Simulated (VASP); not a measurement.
# WSe2 (v_r2.a) in VASP: single point with PBEsol+D4

Aim: the single point of WSe2 (v_r2.a) with PBEsol+D4.

Program: VASP 6.6.1. These are calculated values, not measurements. Logs are shortened: lines on timing, memory, paths and dates and some standing lists are left out, and cuts for length are marked.

## Step 1: The cell of the first run

The cell holds a slab with vacuum, 3 atoms: a = 3.220 Å, b = 3.220 Å, c = 24.760 Å, α = 90.00°, β = 90.00°, γ = 120.00°.

## Step 2: Single point, PBEsol+D4

INCAR

```
PREC     = Accurate       # precision mode
ENCUT    = 400            # plane-wave cutoff, eV
EDIFF    = 1E-6           # SCF threshold, eV
ISMEAR   = 0              # smearing method
SIGMA    = 0.04           # smearing width, eV
LREAL    = F              # projectors in reciprocal space
LASPH    = T              # aspherical terms in the spheres
NELM     = 120            # most SCF steps
ALGO     = Normal         # electronic algorithm
ISIF     = 2              # what is computed and relaxed
LWAVE    = F              # write WAVECAR
LCHARG   = T              # write CHGCAR
LDIPOL   = T            
IDIPOL   = 3            
DIPOL    = 0.5 0.5 0.363
GGA      = PS             # functional
IVDW     = 13             # dispersion correction
LELF     = T              # ELF
LVHAR    = T            
LVACPOTAV= T            
NBANDS   = 20             # bands
GGA_COMPAT= F            
NELMDL   = -8
```

KPOINTS

```
regular mesh
0
Gamma
  12 12 1
```

POSCAR

```
WSe2
1.0
    3.2196941281      0.0000000000      0.0000000000
   -1.6098470640      2.7883369073      0.0000000000
    0.0000000000      0.0000000000     24.7600000000
Se W
2 1
Direct
    0.6666666667      0.3333333333      0.2950603635
    0.6666666667      0.3333333333      0.4315330942
    0.3333333333      0.6666666667      0.3633046678
```

Potentials or basis: VASP PAW PBE potentials, release 64 (Se, W_sv).

Launch:

```sh
$ cat potpaw_PBE.64/Se/POTCAR potpaw_PBE.64/W_sv/POTCAR > POTCAR
$ mpirun -np 1 vasp_std > vasp.out
```

OUTCAR:

```text
PREC = Accurate
   ENCUT = 400
   EDIFF = 1E-6
   ISMEAR = 0
   LREAL = F
   LASPH = T
   NELM = 120
   ISIF = 2
   GGA = PS
   IVDW = 13
   NELMDL = -8

 ion  position               nearest neighbor table
   1  0.667  0.333  0.295-   3 2.51   3 2.51   3 2.51
   2  0.667  0.333  0.432-   3 2.51   3 2.51   3 2.51
   3  0.333  0.667  0.363-   2 2.51   2 2.51   2 2.51   1 2.51   1 2.51   1 2.51

  LATTYP: Found a hexagonal cell.
 ALAT       =     3.2196941281
 C/A-ratio  =     7.6901714930

  Lattice vectors:

 A1 = (   3.2196941281,   0.0000000000,   0.0000000000)
 A2 = (  -1.6098470640,   2.7883369073,   0.0000000000)
 A3 = (   0.0000000000,   0.0000000000,  24.7600000000)

Analysis of symmetry for initial positions (statically):
=====================================================================
 Subroutine PRICEL returns:
 Original cell was already a primitive cell.

 Routine SETGRP: Setting up the symmetry group for a
 hexagonal supercell.

 Subroutine GETGRP returns: Found  6 space group operations
 (whereof  6 operations were pure point group operations)
 out of a pool of 24 trial point group operations.

The static configuration has the point symmetry C_3v.

Analysis of symmetry for dynamics (positions and initial velocities):
=====================================================================
 Subroutine PRICEL returns:
 Original cell was already a primitive cell.

 Routine SETGRP: Setting up the symmetry group for a
 hexagonal supercell.

 Subroutine GETGRP returns: Found  6 space group operations
 (whereof  6 operations were pure point group operations)
 out of a pool of 24 trial point group operations.

The dynamic configuration has the point symmetry C_3v.

 Subroutine INISYM returns: Found  6 space group operations
 (whereof  6 operations are pure point group operations),
 and found     1 'primitive' translations

----------------------------------------------------------------------------------------

                                     Primitive cell

  volume of cell :     222.2852

  direct lattice vectors                    reciprocal lattice vectors
     3.219694128  0.000000000  0.000000000     0.310588509  0.179318360  0.000000000
    -1.609847064  2.788336907  0.000000000     0.000000000  0.358636719  0.000000000
     0.000000000  0.000000000 24.760000000     0.000000000  0.000000000  0.040387722

  length of vectors
     3.219694128  3.219694128 24.760000000     0.358636719  0.358636719  0.040387722

[... 79 lines left out ...]
   NSW    =      0    number of steps for IOM
   IBRION =     -1    ionic relax: 0-MD 1-quasi-New 2-CG
   NFREE  =      0    steps in history (QN), initial steepest desc. (CG)
   ISIF   =      2    stress and relaxation
   ISYM   =      2    0-nonsym 1-usesym 2-fastsym
   POTIM  = 0.5000    time-step for ionic-motion
   TEBEG  =    0.0;   TEEND  =   0.0 temperature during run
   PSTRESS=    0.0 pullay stress
   NELECT =      26.0000    total number of electrons
   NUPDOWN=      -1.0000    fix difference up-down
   EMIN   =  10.00;   EMAX   =-10.00  energy-range for DOS
   EFERMI =   0.00;   METHOD = LEGACY
   ISMEAR =     0;   SIGMA  =   0.04  broadening in eV -4-tet -1-fermi 0-gaus
   EFERMI_NEDOS =   21; number of points for ismear=-14 and -15
   IALGO  =     38    algorithm
   IMIX   =      4    mixing-type and parameters
     AMIX     =   0.40;   BMIX     =  1.00
     AMIX_MAG =   1.60;   BMIX_MAG =  1.00
  volume/ion in A,a.u.               =      74.10       500.02
  Fermi-wavevector in a.u.,A,eV,Ry     =   0.800625  1.512962  8.721338  0.641000
  Thomas-Fermi vector in A             =   1.907956
   LORBIT       =      0    0 simple, 1 ext, 2 COOP (PROOUT), +10 PAW based schemes
   GGA     = PS    functional components
   LHFCALC =     F    Hartree Fock is set to
   AEXX    =    0.0000 exact exchange contribution
   IVDW    =    13    specifies the selected vdW correction
   LEPSILON=     F    determine dielectric tensor
   LRPA    =     F    only Hartree local field effects (RPA)
 non-spin polarized calculation
 Gauss-broadening in eV      SIGMA  =   0.04
  energy-cutoff  :      400.00
  volume of cell :      222.29
 maximum number of plane-waves:      4061
 NGX is ok and might be reduce to    24
   NGX = 11   NGY = 11   NGZ = 81

 dipolmoment           0.000000      0.000000     -0.000000 electrons x Angstroem

 number of electron      26.0000005 magnetization

 dipolmoment           0.000000      0.000000      0.000019 electrons x Angstroem

 Free energy of the ion-electron system (eV)
  ---------------------------------------------------
  ext. energy  EPLUGINS =         0.00000000
  ---------------------------------------------------
  free energy    TOTEN  =       -23.20946416 eV

  energy without entropy =      -23.20946416  energy(sigma->0) =      -23.20946416

 E-fermi :  -1.8958     XC(G=0):  -3.3316

 val. band max:       -2.1016353052   @ k =   0.3333   0.3333   0.0000
 cond. band min:      -0.4919698793   @ k =   0.1667   0.1667   0.0000
 fundamental gap:      1.6096654259
 Fermi energy:        -1.8957640707

 k-point     1 :       0.0000    0.0000    0.0000
  band No.  band energies     occupation
      1     -75.9857      2.00000
      2     -40.2904      2.00000
      3     -40.0844      2.00000
      4     -40.0844      2.00000
      5     -17.1636      2.00000
      6     -15.8754      2.00000
[... 426 lines left out ...]
     19       4.5947      0.00000
     20       6.6194      0.00000

------------------------ aborting loop because EDIFF is reached ----------------------------------------

  DFT-D4 for vdW energy calculation

  Edisp (eV):   -0.59400

  FORCE on cell =-STRESS in cart. coord.  units (eV):
  Direction    XX          YY          ZZ          XY          YZ          ZX
  --------------------------------------------------------------------------------------
  -------------------------------------------------------------------------------------
  Total       0.98520     0.98520     0.20796     0.00000     0.00000    -0.00000
  in kB       7.10109     7.10109     1.49893     0.00000     0.00000    -0.00000
  external pressure =        5.23 kB  Pullay stress =        0.00 kB

 VOLUME and BASIS-vectors are now :
 -----------------------------------------------------------------------------
  energy-cutoff  :      400.00
  volume of cell :      222.29
      direct lattice vectors                 reciprocal lattice vectors
     3.219694128  0.000000000  0.000000000     0.310588509  0.179318360  0.000000000
    -1.609847064  2.788336907  0.000000000     0.000000000  0.358636719  0.000000000
     0.000000000  0.000000000 24.760000000     0.000000000  0.000000000  0.040387722

 POSITION                                       TOTAL-FORCE (eV/Angst)
 -----------------------------------------------------------------------------------
      1.60985      0.92945      7.30569         0.000000     -0.000000     -0.065087
      1.60985      0.92945     10.68476        -0.000000      0.000000      0.070961
     -0.00000      1.85889      8.99542        -0.000000     -0.000000     -0.005874
 -----------------------------------------------------------------------------------
    total drift:                                0.000000     -0.000000     -0.000382

  FREE ENERGIE OF THE ION-ELECTRON SYSTEM (eV)
  ---------------------------------------------------
  free  energy   TOTEN  =       -23.8034596430 eV

  energy  without entropy=      -23.8034596430  energy(sigma->0) =      -23.80345964

 vacuum level on the upper side and lower side of the slab         2.985         2.985
```

OSZICAR:

```text
N       E                     dE             d eps       ncg     rms          rms(c)
DAV:   1     0.155904258585E+03    0.15590E+03   -0.11915E+04   920   0.825E+02
DAV:   2    -0.107124838991E+02   -0.16662E+03   -0.16178E+03  1032   0.212E+02
DAV:   3    -0.239798374301E+02   -0.13267E+02   -0.13198E+02  1060   0.594E+01
[... 17 lines left out ...]
DAV:  21    -0.232094493344E+02   -0.40614E-04   -0.15251E-06   796   0.318E-03    0.232E-03
DAV:  22    -0.232094556654E+02   -0.63310E-05   -0.10973E-07   744   0.112E-03    0.107E-03
DAV:  23    -0.232094623872E+02   -0.67218E-05   -0.26421E-07   696   0.120E-03    0.373E-04
DAV:  24    -0.232094639932E+02   -0.16060E-05   -0.53961E-08   680   0.607E-04    0.296E-04
DAV:  25    -0.232094641568E+02   -0.16360E-06   -0.17108E-09   552   0.154E-04
   1 F= -.23803460E+02 E0= -.23803460E+02  d E =-.981686E-15
```

stdout:

```text
POSCAR found type information on POSCAR SeW
 POSCAR found :  2 types and       3 ions
 scaLAPACK will be used
 -----------------------------------------------------------------------------
|                                                                             |
[... 23 lines left out ...]
|     field-free region was found. Please increase the size of  your cell     |
|     in the dimension of the dipole correction to obtain accurate            |
|     workfunction values.                                                    |
|                                                                             |
 -----------------------------------------------------------------------------
```

It took 1.8 min on 1 thread of Intel Xeon 6975P-C, shared host; peak memory 0.31 GiB.

Results:

```
Free energy                : -23.8035 eV
Largest force              : 0.071 eV/Å
Band gap on the k mesh     : 1.61 eV, indirect (least direct gap 1.91 eV)
Dispersion energy per atom : -0.198 eV
```

Forces in eV/Å, atoms in the order of the input:
```
Se   0.000  0.000 -0.065
Se   0.000  0.000  0.071
W    0.000  0.000 -0.006
```

Caveat: the PAW data sets were made with another functional, which shifts forces and pressure a little; spin-orbit coupling is left out, which moves the levels of the heavy elements.
